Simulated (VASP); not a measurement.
# BaCrO2 (P4/mmm) in VASP: single point with PBE

Aim: the single point of BaCrO2 with PBE.

Everything below comes from runs of VASP 6.6.1. Logs are shortened: lines on timing, memory, paths and dates and some standing lists are left out, and cuts for length are marked.

### 1 The cell of the first run

The structure is tetragonal, space group P4/mmm (No. 123). The conventional cell has a = 4.059 Å, b = 4.059 Å, c = 4.056 Å, α = 90.00°, β = 90.00°, γ = 90.00°. Ba (site symmetry 4/mmm) has 8 O at 2.87 Å and 8 Cr at 3.51 Å within 3.8 Å. Cr (site symmetry 4/mmm) has 4 O at 2.03 Å within 2.7 Å. Within 2.7 Å of O (site symmetry mmm) lie 2 Cr at 2.03 Å.

### 2 Single point, PBE, collinear spin, ferromagnetic start

INCAR

```
ALGO = Normal
EDIFF = 1E-6
ENCUT = 520
GGA = PE
ISIF = 2
ISMEAR = 0
ISPIN = 2
LASPH = T
LCHARG = F
LMAXMIX = 4
LORBIT = 11
LREAL = F
LWAVE = F
MAGMOM = 0 3 0 0
NBANDS = 29
NELM = 150
PREC = Accurate
SIGMA = 0.1
```

KPOINTS

```
k-points
0
Gamma
  4 4 4
```

POSCAR

```
BaCrO2
1.0
    4.0590000000      0.0000000000      0.0000000000
    0.0000000000      4.0590000000      0.0000000000
    0.0000000000      0.0000000000      4.0561704800
Ba Cr O
1 1 2
Direct
    0.5000000000      0.5000000000      0.5000000000
    0.0000000000      0.0000000000      0.0000000000
    0.5000000000      0.0000000000      0.0000000000
    0.0000000000      0.5000000000      0.0000000000
```

Potentials or basis: VASP PAW PBE potentials, release 64 (Ba_sv, Cr_pv, O).

Command:

```bash
$ cat potpaw_PBE.64/Ba_sv/POTCAR potpaw_PBE.64/Cr_pv/POTCAR potpaw_PBE.64/O/POTCAR > POTCAR
$ mpirun -np 1 vasp_std > vasp.out
```

OUTCAR:

```text
EDIFF = 1E-6
   ENCUT = 520
   GGA = PE
   ISIF = 2
   ISMEAR = 0
   ISPIN = 2
   LASPH = T
   LORBIT = 11
   LREAL = F
   NELM = 150
   PREC = Accurate

 ion  position               nearest neighbor table
   1  0.500  0.500  0.500-   3 2.87   4 2.87   3 2.87   4 2.87   3 2.87   3 2.87   4 2.87   4 2.87
                             2 3.51   2 3.51   2 3.51   2 3.51   2 3.51   2 3.51   2 3.51   2 3.51
   2  0.000  0.000  0.000-   3 2.03   4 2.03   4 2.03   3 2.03   1 3.51   1 3.51   1 3.51   1 3.51
                             1 3.51   1 3.51   1 3.51   1 3.51
   3  0.500  0.000  0.000-   2 2.03   2 2.03   1 2.87   1 2.87   1 2.87   1 2.87
   4  0.000  0.500  0.000-   2 2.03   2 2.03   1 2.87   1 2.87   1 2.87   1 2.87

  LATTYP: Found a simple tetragonal cell.
 ALAT       =     4.0590000000
 C/A-ratio  =     0.9993029022

  Lattice vectors:

 A1 = (   4.0590000000,   0.0000000000,   0.0000000000)
 A2 = (   0.0000000000,   4.0590000000,   0.0000000000)
 A3 = (   0.0000000000,   0.0000000000,   4.0561704800)

Analysis of symmetry for initial positions (statically):
=====================================================================
 Subroutine PRICEL returns:
 Original cell was already a primitive cell.

 Routine SETGRP: Setting up the symmetry group for a
 simple tetragonal supercell.

 Subroutine GETGRP returns: Found 16 space group operations
 (whereof 16 operations were pure point group operations)
 out of a pool of 16 trial point group operations.

The static configuration has the point symmetry D_4h.

Analysis of symmetry for dynamics (positions and initial velocities):
=====================================================================
 Subroutine PRICEL returns:
 Original cell was already a primitive cell.

 Routine SETGRP: Setting up the symmetry group for a
 simple tetragonal supercell.

 Subroutine GETGRP returns: Found 16 space group operations
 (whereof 16 operations were pure point group operations)
 out of a pool of 16 trial point group operations.

The dynamic configuration has the point symmetry D_4h.

Analysis of structural, dynamic, and magnetic symmetry:
=====================================================================
 Subroutine PRICEL returns:
 Original cell was already a primitive cell.

 Routine SETGRP: Setting up the symmetry group for a
 simple tetragonal supercell.
[... 125 lines left out ...]
  Thomas-Fermi vector in A             =   2.437692
   LORBIT       =     11    0 simple, 1 ext, 2 COOP (PROOUT), +10 PAW based schemes
   GGA     = PE    functional components
   LHFCALC =     F    Hartree Fock is set to
   AEXX    =    0.0000 exact exchange contribution
   IVDW    =     0    specifies the selected vdW correction
   LEPSILON=     F    determine dielectric tensor
   LRPA    =     F    only Hartree local field effects (RPA)
 spin polarized calculation
 Gauss-broadening in eV      SIGMA  =   0.10
  energy-cutoff  :      520.00
  volume of cell :       66.83
 maximum number of plane-waves:      1856
   NGX = 15   NGY = 15   NGZ = 15

 number of electron      33.9999968 magnetization       3.4183695

 Free energy of the ion-electron system (eV)
  ---------------------------------------------------
  ext. energy  EPLUGINS =         0.00000000
  ---------------------------------------------------
  free energy    TOTEN  =       -29.22003270 eV

  energy without entropy =      -29.20093727  energy(sigma->0) =      -29.21048498

 E-fermi :   4.3621     XC(G=0): -10.2918

 val. band max:        4.3451189086   @ k =   0.5000   0.5000   0.5000
 cond. band min:       4.3655729137   @ k =   0.5000   0.0000   0.0000
 fundamental gap:      0.0204540050
 Fermi energy:         4.3621096711

 spin component 1

 k-point     1 :       0.0000    0.0000    0.0000
  band No.  band energies     occupation
      1     -40.0734      1.00000
      2     -40.0733      1.00000
      3     -39.9551      1.00000
      4     -22.8363      1.00000
      5     -13.8713      1.00000
      6     -13.2403      1.00000
[... 565 lines left out ...]
     28      13.6952      0.00000
     29      13.7308      0.00000
 Fermi energy:         4.3621096711

 spin component 2

 k-point     1 :       0.0000    0.0000    0.0000
  band No.  band energies     occupation
      1     -37.1480      1.00000
      2     -37.1480      1.00000
      3     -36.5040      1.00000
      4     -22.8252      1.00000
      5     -13.8157      1.00000
      6     -13.2054      1.00000
[... 565 lines left out ...]
     28      14.1944      0.00000
     29      14.8400      0.00000

------------------------ aborting loop because EDIFF is reached ----------------------------------------

  FORCE on cell =-STRESS in cart. coord.  units (eV):
  Direction    XX          YY          ZZ          XY          YZ          ZX
  --------------------------------------------------------------------------------------
  -------------------------------------------------------------------------------------
  Total       -2.0262065     -2.0262065     -1.5805439      0.0000000      0.0000000      0.0000000
  in kB      -48.5780384    -48.5780384    -37.8933354      0.0000000      0.0000000      0.0000000
  external PRESSURE =     -45.0164707 kB  Pullay stress =       0.0000000 kB

 VOLUME and BASIS-vectors are now :
 -----------------------------------------------------------------------------
  energy-cutoff  :      520.00
  volume of cell :       66.83
      direct lattice vectors                 reciprocal lattice vectors
     4.059000000  0.000000000  0.000000000     0.246366100  0.000000000  0.000000000
     0.000000000  4.059000000  0.000000000     0.000000000  0.246366100  0.000000000
     0.000000000  0.000000000  4.056170480     0.000000000  0.000000000  0.246537961

 POSITION                                       TOTAL-FORCE (eV/Angst)
 -----------------------------------------------------------------------------------
      2.02950      2.02950      2.02809         0.000000      0.000000      0.000000
      0.00000      0.00000      0.00000         0.000000      0.000000      0.000000
      2.02950      0.00000      0.00000         0.000000      0.000000      0.000000
      0.00000      2.02950      0.00000         0.000000      0.000000      0.000000
 -----------------------------------------------------------------------------------
    total drift:                                0.000000     -0.000000      0.000000

  FREE ENERGIE OF THE ION-ELECTRON SYSTEM (eV)
  ---------------------------------------------------
  free  energy   TOTEN  =       -29.2200326967 eV

  energy  without entropy=      -29.2009372712  energy(sigma->0) =      -29.21048498

 total charge

# of ion       s       p       d       tot
------------------------------------------
    1        2.008   5.618   0.319   7.945
    2        0.271   6.234   4.051  10.556
    3        1.553   3.422   0.000   4.975
    4        1.553   3.422   0.000   4.975
--------------------------------------------------
tot          5.386  18.696   4.369  28.451

 magnetization (x)

# of ion       s       p       d       tot
------------------------------------------
    1       -0.001   0.007   0.017   0.023
    2        0.049   0.025   2.972   3.046
    3       -0.002   0.006   0.000   0.004
    4       -0.002   0.006   0.000   0.004
--------------------------------------------------
tot          0.043   0.044   2.990   3.077
```

OSZICAR:

```text
N       E                     dE             d eps       ncg     rms          rms(c)
DAV:   1     0.313878037902E+03    0.31388E+03   -0.17007E+04  2088   0.114E+03
DAV:   2    -0.137050836482E+02   -0.32758E+03   -0.30904E+03  2345   0.327E+02
[... 12 lines left out ...]
DAV:  15    -0.292200885666E+02    0.38972E-03   -0.12831E-03  2365   0.185E-01    0.151E-01
DAV:  16    -0.292200187373E+02    0.69829E-04   -0.15644E-04  2367   0.672E-02    0.727E-02
DAV:  17    -0.292200274642E+02   -0.87269E-05   -0.44894E-05  2405   0.564E-02    0.301E-02
DAV:  18    -0.292200309308E+02   -0.34666E-05   -0.14566E-05  2491   0.276E-02    0.123E-02
DAV:  19    -0.292200323864E+02   -0.14556E-05   -0.21151E-06  2021   0.888E-03    0.383E-03
DAV:  20    -0.292200326967E+02   -0.31032E-06   -0.72804E-07  1901   0.469E-03
   1 F= -.29220033E+02 E0= -.29210485E+02  d E =-.190954E-01  mag=     3.4187
```

Wall time 50 s (1 thread of Intel Xeon 8481C, shared host); peak memory 0.22 GiB.

Results:

```
Free energy                                           : -29.2200 eV
Pressure                                              : -4.5 GPa
Net moment                                            : 3.42 μB per cell
Site moments                                          : Ba +0.02; Cr +3.05; O +0.00 μB
Valence electrons inside the program's atomic spheres : Ba 7.95; Cr 10.56; O 4.97
```

Stress tensor (GPa, compression positive):
```
-4.86  0.00  0.00
 0.00 -4.86  0.00
 0.00  0.00 -3.79
```

Levels at points of the mesh, in eV from the Fermi level:
Spin up:
| k point | band 16 | band 17 | band 18 | band 19 | band 20 | band 21 | band 22 | band 23 |
| --- | --- | --- | --- | --- | --- | --- | --- | --- |
| (0.00, 0.00, 0.00) | -2.04 | -1.65 | -1.51 | -1.51 | 0.33 | 1.45 | 2.78 | 3.69 |
| (0.50, 0.00, 0.00) | -1.82 | -1.44 | -0.06 | 0.00 | 1.20 | 2.22 | 4.09 | 4.98 |
| (0.50, 0.50, 0.00) | -1.63 | -0.06 | -0.06 | 0.04 | 3.60 | 3.83 | 5.53 | 6.07 |
| (0.00, 0.00, 0.50) | -1.59 | -1.53 | -1.53 | -0.85 | 0.34 | 1.61 | 4.78 | 5.33 |
| (0.50, 0.00, 0.50) | -1.79 | -0.88 | -0.15 | -0.14 | 1.40 | 2.42 | 4.20 | 4.51 |
| (0.50, 0.50, 0.50) | -0.70 | -0.68 | -0.02 | -0.02 | 0.34 | 3.83 | 4.54 | 4.54 |
Spin down:
| k point | band 12 | band 13 | band 14 | band 15 | band 16 | band 17 | band 18 | band 19 |
| --- | --- | --- | --- | --- | --- | --- | --- | --- |
| (0.00, 0.00, 0.00) | -2.84 | -2.65 | -2.02 | -2.02 | -1.15 | 1.23 | 1.50 | 1.50 |
| (0.50, 0.00, 0.00) | -3.59 | -3.35 | -3.12 | -3.02 | 0.32 | 1.71 | 2.31 | 2.56 |
| (0.50, 0.50, 0.00) | -4.80 | -3.91 | -3.91 | -1.57 | -0.65 | 2.81 | 2.81 | 2.91 |
| (0.00, 0.00, 0.50) | -4.35 | -3.53 | -2.30 | -2.30 | 1.41 | 1.52 | 1.52 | 1.87 |
| (0.50, 0.00, 0.50) | -3.81 | -3.63 | -2.69 | -2.39 | 0.87 | 1.73 | 2.57 | 2.64 |
| (0.50, 0.50, 0.50) | -3.67 | -3.02 | -3.02 | -1.47 | -0.04 | 2.00 | 2.71 | 2.71 |

Caveat: the k points lie up to 0.39 Å⁻¹ apart; spin-orbit coupling is left out, which moves the levels of the heavy elements; a cell with one magnetic atom can't hold antiferromagnetic order, which such compounds often take; semilocal functionals often make such compounds metallic where correlation or magnetic order opens a gap, which also shifts bond lengths. With open d or f shells a metallic result of PBE can be an artefact of self-interaction; +U or a hybrid may open a gap.
